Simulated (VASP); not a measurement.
Write the native input for VASP 6.6.1 that does the following.

* Task: single point
* Functional: PBE
* Potentials or basis: VASP PAW PBE potentials, release 64 (Cd_sv_GW, Sn_d, O)
* Cutoff: 700 eV
* k mesh: 4 × 4 × 3
* Occupations: gaussian, width 0.15 eV
* Spin: no spin polarisation
* Dipole correction: no
* Further INCAR settings: ALGO = Normal; EDIFF = 1e-06; NBANDS = 31

The structure of CdSnO2 lies in POSCAR:

```
CdSnO2
1.0
    3.5966827009      0.0000000028      0.0000000000
   -1.7983413529      3.1148185870      0.0000000000
    0.0000000000      0.0000000000      6.2548284332
Cd Sn O
1 1 2
Direct
    0.3333333333      0.6666666667      0.3110184689
    0.6666666667      0.3333333333      0.8414454638
    0.3333333333      0.6666666667      0.6752997935
    0.0000000000      0.0000000000      0.1884773737
```

The cell was generated, and may not be a known phase.

One way to write it, as run:

INCAR

```
PREC     = Accurate       # precision mode
ENCUT    = 700            # plane-wave cutoff, eV
EDIFF    = 1E-6           # SCF threshold, eV
ISMEAR   = 0              # smearing method
SIGMA    = 0.15           # smearing width, eV
LREAL    = False          # projectors in reciprocal space
LASPH    = True           # aspherical terms in the spheres
NELM     = 120            # most SCF steps
ALGO     = Normal         # electronic algorithm
ISIF     = 2              # what is computed and relaxed
LWAVE    = False          # write WAVECAR
LCHARG   = False          # write CHGCAR
GGA      = PE             # functional
NBANDS   = 31             # bands
GGA_COMPAT= False
```

KPOINTS

```
Automatic mesh
0
Gamma
  4 4 3
```

Potentials or basis: VASP PAW PBE potentials, release 64 (Cd_sv_GW, Sn_d, O).

The run is started by

```console
$ cat potpaw_PBE.64/Cd_sv_GW/POTCAR potpaw_PBE.64/Sn_d/POTCAR potpaw_PBE.64/O/POTCAR > POTCAR
$ mpirun -np 1 vasp_std > vasp.out
```

Results of the run:

```json
{"Pressure": "-0.2 GPa", "Largest force": "0.049 eV/Å", "Band gap on the k mesh": "0.58 eV (least direct gap 1.22 eV)"}
```

Caveat: the k points lie up to 0.50 Å⁻¹ apart; semilocal functionals underestimate gaps, and a narrow one can read as zero; spin-orbit coupling is left out, which moves the levels of the heavy elements.

Run time: 39 s on 1 thread of Intel(R) Xeon(R) Platinum 8375C CPU @ 2.90GHz (Ice Lake) (shared host), peak memory 0.25 GiB.
